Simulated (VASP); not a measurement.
Runs of VASP 6.6.1 on AlIn2Sb3. The structure is that of space group P4/mmm (No. 123), or close to it. The cells are those of the table. The cell was generated, and may not be a known phase.

```csv
task,cell,k mesh,cutoff (eV),gap on the mesh (eV),pressure (GPa)
single point,"a = 5.643, b = 5.643, c = 5.724 Å, 6 atoms",4 × 4 × 4,520,none,(a)
single point,"a = 5.822, b = 5.822, c = 5.726 Å, 6 atoms",4 × 4 × 4,520,none,-0.2
relaxation of cell and atoms,"relaxed from a = 5.643, b = 5.643, c = 5.724 Å, 6 atoms",4 × 4 × 4,600,none,0.0
single point,"a = 5.810, b = 5.810, c = 5.714 Å, 6 atoms",8 × 8 × 8,520,none,0.0
```

Alike in all rows: level PBE; potentials or basis VASP PAW PBE potentials, release 64 (Al, In_d, Sb); no spin polarisation; smearing gaussian 0.1 eV.

Question: Estimate the missing entries.

Answer: (a) 2.3.

Caveats: spin-orbit coupling is left out, which moves the levels of the heavy elements.

A k mesh can miss the band edges, and the runs leave out spin-orbit coupling on In, Sb.

A gap of «none» marks levels without a gap at the run's occupations.

Wall times with 6 atoms in the input: PBE single point (3 runs), 96 s to 6.1 min each; PBE cell relaxation, 5.4 min. They ran on one MPI rank of Intel Xeon Platinum 8259CL (Skylake/Cascade Lake). The times give a sense of scale, and aren't a controlled comparison. The hosts were shared, so the times are rough.
